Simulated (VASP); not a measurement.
# Ga2AsP (P-4m2) in VASP: a series of runs

Aim: see how the results for Ga2AsP move with the level of theory and the settings. Levels: LDA, PBE, r2SCAN, HSE06. Tasks: single point.

Everything below comes from runs of VASP 6.6.1. Logs are shortened: lines on timing, memory, paths and dates and some standing lists are left out, and cuts for length are marked.

## Step 1: The cell of the first run

It takes space group P-4m2 (No. 115, tetragonal). The conventional cell has a = 3.931 Å, b = 3.931 Å, c = 5.553 Å, α = 90.00°, β = 90.00°, γ = 90.00°. P (site symmetry -4m2) has 4 Ga at 2.38 Å within 3.1 Å. Within 3.1 Å of Ga (site symmetry 2mm) lie 2 P at 2.38 Å and 2 As at 2.43 Å. As (site symmetry -4m2) has 4 Ga at 2.43 Å within 3.2 Å.

## Step 2: Single point, LDA

Input file INCAR:

```
SYSTEM = Ga2AsP
  PREC = Accurate
  ENCUT = 500
  EDIFF = 1E-6
  ISMEAR = 0
  SIGMA = 0.01
  LREAL = .False.
  LASPH = .True.
  NELM = 120
  ALGO = Normal
  ISIF = 2
  LWAVE = .False.
  LCHARG = .False.
  NBANDS = 26
  GGA_COMPAT = .False.
```

Input file KPOINTS:

```
Automatic mesh
0
Gamma
  4 4 4
  0 0 0
```

Input file POSCAR:

```
Ga2AsP
1.0
    3.9313280010      0.0000000000      0.0000000000
    0.0000000000      3.9313280010      0.0000000000
    0.0000000000      0.0000000000      5.5531814462
P Ga As
1 2 1
Direct
    0.0000000000      0.0000000000      0.0000000000
    0.0000000000      0.5000000000      0.7585251816
    0.5000000000      0.0000000000      0.2414748184
    0.5000000000      0.5000000000      0.5000000000
```

Potentials or basis: VASP PAW LDA potentials, release 64 (P, Ga_d, As).

Launch:

```console
cat potpaw_LDA.64/P/POTCAR potpaw_LDA.64/Ga_d/POTCAR potpaw_LDA.64/As/POTCAR > POTCAR
mpirun -np 1 vasp_std > vasp.out
```

OUTCAR:

```text
SYSTEM = Ga2AsP
   PREC = Accurate
   ENCUT = 500
   EDIFF = 1E-6
   ISMEAR = 0
   LREAL = .False.
   LASPH = .True.
   NELM = 120
   ISIF = 2

 ion  position               nearest neighbor table
   1  0.000  0.000  0.000-   2 2.38   3 2.38   2 2.38   3 2.38
   2  0.000  0.500  0.759-   1 2.38   1 2.38   4 2.43   4 2.43
   3  0.500  0.000  0.241-   1 2.38   1 2.38   4 2.43   4 2.43
   4  0.500  0.500  0.500-   2 2.43   3 2.43   3 2.43   2 2.43

  LATTYP: Found a simple tetragonal cell.
 ALAT       =     3.9313280010
 C/A-ratio  =     1.4125459501

  Lattice vectors:

 A1 = (   3.9313280010,   0.0000000000,   0.0000000000)
 A2 = (   0.0000000000,   3.9313280010,   0.0000000000)
 A3 = (   0.0000000000,   0.0000000000,   5.5531814462)

Analysis of symmetry for initial positions (statically):
=====================================================================
 Subroutine PRICEL returns:
 Original cell was already a primitive cell.

 Routine SETGRP: Setting up the symmetry group for a
 simple tetragonal supercell.

 Subroutine GETGRP returns: Found  8 space group operations
 (whereof  8 operations were pure point group operations)
 out of a pool of 16 trial point group operations.

The static configuration has the point symmetry D_2d.

Analysis of symmetry for dynamics (positions and initial velocities):
=====================================================================
 Subroutine PRICEL returns:
 Original cell was already a primitive cell.

 Routine SETGRP: Setting up the symmetry group for a
 simple tetragonal supercell.

 Subroutine GETGRP returns: Found  8 space group operations
 (whereof  8 operations were pure point group operations)
 out of a pool of 16 trial point group operations.

The dynamic configuration has the point symmetry D_2d.

 Subroutine INISYM returns: Found  8 space group operations
 (whereof  8 operations are pure point group operations),
 and found     1 'primitive' translations

----------------------------------------------------------------------------------------

                                     Primitive cell

  volume of cell :      85.8263

  direct lattice vectors                    reciprocal lattice vectors
     3.931328001  0.000000000  0.000000000     0.254366972  0.000000000  0.000000000
     0.000000000  3.931328001  0.000000000     0.000000000  0.254366972  0.000000000
     0.000000000  0.000000000  5.553181446     0.000000000  0.000000000  0.180076954

  length of vectors
     3.931328001  3.931328001  5.553181446     0.254366972  0.254366972  0.180076954

  position of ions in fractional coordinates (direct lattice)
     0.000000000  0.000000000  0.000000000
     0.000000000  0.500000000  0.758525182
     0.500000000  0.000000000  0.241474818
     0.500000000  0.500000000  0.500000000

  ion indices of the primitive-cell ions
   primitive index   ion index
                 1           1
                 2           2
                 3           3
                 4           4

----------------------------------------------------------------------------------------

 KPOINTS: Automatic mesh

Automatic generation of k-mesh.
 Grid dimensions read from file:
 generate k-points for:    4    4    4

 Generating k-lattice:

  Cartesian coordinates                     Fractional coordinates (reciprocal lattice)
     0.063591743  0.000000000  0.000000000     0.250000000  0.000000000  0.000000000
     0.000000000  0.063591743  0.000000000     0.000000000  0.250000000  0.000000000
     0.000000000  0.000000000  0.045019239     0.000000000  0.000000000  0.250000000

  Length of vectors
     0.063591743  0.063591743  0.045019239

  Shift w.r.t. Gamma in fractional coordinates (k-lattice)
     0.000000000  0.000000000  0.000000000

 Subroutine IBZKPT returns following result:
 ===========================================

 Found     18 irreducible k-points:

 Following reciprocal coordinates:
            Coordinates               Weight
  0.000000  0.000000  0.000000      1.000000
  0.250000  0.000000  0.000000      4.000000
  0.500000  0.000000  0.000000      2.000000
  0.250000  0.250000  0.000000      4.000000
  0.500000  0.250000  0.000000      4.000000
  0.500000  0.500000  0.000000      1.000000
[... 10 lines left out ...]
  0.500000  0.250000  0.500000      4.000000
  0.500000  0.500000  0.500000      1.000000
   k-points           NKPTS =     18   k-points in BZ     NKDIM =     18   number of bands    NBANDS=     26
   number of dos      NEDOS =    301   number of ions     NIONS =      4
   total plane-waves  NPLWV =  36000
   dimension x,y,z NGX =    30 NGY =   30 NGZ =   40
   dimension x,y,z NGXF=    60 NGYF=   60 NGZF=   80
   ions per type =               1   2   1
   NGX,Y,Z   is equivalent  to a cutoff of  12.69, 12.69, 11.97 a.u.
   NGXF,Y,Z  is equivalent  to a cutoff of  25.37, 25.37, 23.95 a.u.
 SYSTEM =  Ga2AsP
   PREC   = accura    normal or accurate (medium, high low for compatibility)
   ISTART =      0    job   : 0-new  1-cont  2-samecut
   ICHARG =      2    charge: 1-file 2-atom 10-const
   ISPIN  =      1    spin polarized calculation?
   LNONCOLLINEAR =      F non collinear calculations
   LSORBIT =      F    spin-orbit coupling
   LASPH  =      T    aspherical Exc in radial PAW
   ENCUT  =  500.0 eV  36.75 Ry    6.06 a.u.   7.17  7.17 10.12*2*pi/ulx,y,z
   NELM   =    120;   NELMIN=  2; NELMDL= -5     # of ELM steps
   EDIFF  = 0.1E-05   stopping-criterion for ELM
   LREAL  =      F    real-space projection
   EDIFFG = 0.1E-04   stopping-criterion for IOM
   NSW    =      0    number of steps for IOM
   IBRION =     -1    ionic relax: 0-MD 1-quasi-New 2-CG
   NFREE  =      0    steps in history (QN), initial steepest desc. (CG)
   ISIF   =      2    stress and relaxation
   ISYM   =      2    0-nonsym 1-usesym 2-fastsym
   POTIM  = 0.5000    time-step for ionic-motion
   TEBEG  =    0.0;   TEEND  =   0.0 temperature during run
   PSTRESS=    0.0 pullay stress
   NELECT =      36.0000    total number of electrons
   NUPDOWN=      -1.0000    fix difference up-down
   EMIN   =  10.00;   EMAX   =-10.00  energy-range for DOS
   EFERMI =   0.00;   METHOD = LEGACY
   ISMEAR =     0;   SIGMA  =   0.01  broadening in eV -4-tet -1-fermi 0-gaus
   EFERMI_NEDOS =   21; number of points for ismear=-14 and -15
   IALGO  =     38    algorithm
   IMIX   =      4    mixing-type and parameters
     AMIX     =   0.40;   BMIX     =  1.00
     AMIX_MAG =   1.60;   BMIX_MAG =  1.00
  volume/ion in A,a.u.               =      21.46       144.80
  Fermi-wavevector in a.u.,A,eV,Ry     =   1.225469  2.315800 20.432866  1.501773
  Thomas-Fermi vector in A             =   2.360505
   LORBIT       =      0    0 simple, 1 ext, 2 COOP (PROOUT), +10 PAW based schemes
   GGA     = CA    functional components
   LHFCALC =     F    Hartree Fock is set to
   AEXX    =    0.0000 exact exchange contribution
   IVDW    =     0    specifies the selected vdW correction
   LEPSILON=     F    determine dielectric tensor
   LRPA    =     F    only Hartree local field effects (RPA)
 non-spin polarized calculation
 Gauss-broadening in eV      SIGMA  =   0.01
  energy-cutoff  :      500.00
  volume of cell :       85.83
 maximum number of plane-waves:      2212
 NGX is ok and might be reduce to    30
   NGX = 15   NGY = 15   NGZ = 21

 number of electron      35.9999989 magnetization

 Free energy of the ion-electron system (eV)
  ---------------------------------------------------
  ext. energy  EPLUGINS =         0.00000000
  ---------------------------------------------------
  free energy    TOTEN  =       -19.92345302 eV

  energy without entropy =      -19.92345302  energy(sigma->0) =      -19.92345302

 E-fermi :   4.2563     XC(G=0): -10.0206

 val. band max:        4.1547663169   @ k =   0.0000   0.0000   0.0000
 cond. band min:       5.0490788398   @ k =   0.0000   0.0000   0.0000
 fundamental gap:      0.8943125229
 Fermi energy:         4.2563364307

 k-point     1 :       0.0000    0.0000    0.0000
  band No.  band energies     occupation
      1     -10.8152      2.00000
      2     -10.7125      2.00000
      3     -10.7125      2.00000
      4     -10.7077      2.00000
      5     -10.6580      2.00000
      6     -10.6569      2.00000
[... 18 lines left out ...]
     25      11.9814      0.00000
     26      13.9117      0.00000

 k-point     2 :       0.2500    0.0000    0.0000
  band No.  band energies     occupation
      1     -10.8027      2.00000
      2     -10.7419      2.00000
      3     -10.7040      2.00000
      4     -10.6965      2.00000
      5     -10.6721      2.00000
      6     -10.6647      2.00000
[... 18 lines left out ...]
     25      11.8649      0.00000
     26      12.1216      0.00000

 k-point     3 :       0.5000    0.0000    0.0000
  band No.  band energies     occupation
      1     -10.7865      2.00000
      2     -10.7757      2.00000
      3     -10.6889      2.00000
      4     -10.6854      2.00000
      5     -10.6828      2.00000
      6     -10.6805      2.00000
[... 18 lines left out ...]
     25       9.9463      0.00000
     26      10.2515      0.00000

 k-point     4 :       0.2500    0.2500    0.0000
  band No.  band energies     occupation
      1     -10.8026      2.00000
      2     -10.7719      2.00000
      3     -10.6860      2.00000
      4     -10.6815      2.00000
      5     -10.6772      2.00000
      6     -10.6611      2.00000
[... 18 lines left out ...]
     25      10.7180      0.00000
     26      10.8996      0.00000
[... 322 lines left out ...]
      1     -10.7864      2.00000
      2     -10.7759      2.00000
      3     -10.6915      2.00000
      4     -10.6848      2.00000
      5     -10.6827      2.00000
      6     -10.6773      2.00000
[... 18 lines left out ...]
     25      10.0791      0.00000
     26      10.1929      0.00000

 k-point    17 :       0.5000    0.2500    0.5000
  band No.  band energies     occupation
      1     -10.8000      2.00000
      2     -10.7864      2.00000
      3     -10.6913      2.00000
      4     -10.6804      2.00000
      5     -10.6742      2.00000
      6     -10.6701      2.00000
[... 18 lines left out ...]
     25      11.7995      0.00000
     26      11.8466      0.00000

 k-point    18 :       0.5000    0.5000    0.5000
  band No.  band energies     occupation
      1     -10.8107      2.00000
      2     -10.7966      2.00000
      3     -10.6875      2.00000
      4     -10.6711      2.00000
      5     -10.6583      2.00000
      6     -10.6583      2.00000
[... 18 lines left out ...]
     25      10.1153      0.00000
     26      10.1153      0.00000

------------------------ aborting loop because EDIFF is reached ----------------------------------------

  FORCE on cell =-STRESS in cart. coord.  units (eV):
  Direction    XX          YY          ZZ          XY          YZ          ZX
  --------------------------------------------------------------------------------------
  -------------------------------------------------------------------------------------
  Total       -1.0206100     -1.0206100     -1.5322216      0.0000000      0.0000000      0.0000000
  in kB      -19.0524133    -19.0524133    -28.6030095      0.0000000      0.0000000      0.0000000
  external PRESSURE =     -22.2359453 kB  Pullay stress =       0.0000000 kB

 VOLUME and BASIS-vectors are now :
 -----------------------------------------------------------------------------
  energy-cutoff  :      500.00
  volume of cell :       85.83
      direct lattice vectors                 reciprocal lattice vectors
     3.931328001  0.000000000  0.000000000     0.254366972  0.000000000  0.000000000
     0.000000000  3.931328001  0.000000000     0.000000000  0.254366972  0.000000000
     0.000000000  0.000000000  5.553181446     0.000000000  0.000000000  0.180076954

 POSITION                                       TOTAL-FORCE (eV/Angst)
 -----------------------------------------------------------------------------------
      0.00000      0.00000      0.00000        -0.000000      0.000000      0.000000
      0.00000      1.96566      4.21223        -0.000000     -0.000000      0.017050
      1.96566      0.00000      1.34095         0.000000      0.000000     -0.017050
      1.96566      1.96566      2.77659        -0.000000      0.000000      0.000000
 -----------------------------------------------------------------------------------
    total drift:                                0.000000      0.000000     -0.000000

  FREE ENERGIE OF THE ION-ELECTRON SYSTEM (eV)
  ---------------------------------------------------
  free  energy   TOTEN  =       -19.9234530168 eV

  energy  without entropy=      -19.9234530168  energy(sigma->0) =      -19.92345302
```

Wall time 26 s (1 thread of Intel Xeon Platinum 8259CL at 2.50GHz (Skylake/Cascade Lake), shared host); peak memory 0.18 GiB.

What came out:

```yaml
Free_energy: -19.9235 eV
Pressure: -2.2 GPa
Largest_force: 0.017 eV/Å
Band_gap_on_the_k_mesh: 0.89 eV
```

Forces on the atoms (eV/Å):
```
P    0.000  0.000  0.000
Ga   0.000  0.000  0.017
Ga   0.000  0.000 -0.017
As   0.000  0.000  0.000
```

Levels at points of the mesh, in eV from the valence-band top:
| k point | band 14 | band 15 | band 16 | band 17 | band 18 | band 19 | band 20 | band 21 | band 22 | band 23 |
| --- | --- | --- | --- | --- | --- | --- | --- | --- | --- | --- |
| (0.00, 0.00, 0.00) | -2.75 | -2.75 | -0.03 | 0.00 | 0.00 | 0.89 | 1.39 | 1.52 | 3.70 | 3.70 |
| (0.50, 0.00, 0.00) | -5.49 | -3.46 | -3.41 | -1.52 | -0.98 | 2.54 | 3.04 | 5.42 | 5.46 | 5.60 |
| (0.50, 0.50, 0.00) | -6.89 | -2.83 | -2.71 | -2.71 | -2.61 | 1.14 | 1.59 | 1.59 | 1.63 | 9.76 |
| (0.00, 0.00, 0.50) | -3.87 | -1.98 | -1.98 | -1.48 | -1.48 | 1.70 | 2.08 | 3.29 | 3.41 | 6.47 |
| (0.50, 0.00, 0.50) | -6.61 | -1.45 | -1.18 | -1.14 | -0.88 | 1.11 | 1.15 | 4.36 | 4.48 | 4.63 |
| (0.50, 0.50, 0.50) | -6.69 | -3.61 | -3.61 | -3.46 | -3.44 | 4.55 | 4.62 | 4.62 | 4.62 | 5.59 |

A k mesh can miss the band edges.

(Continued in part 2 of 2.)
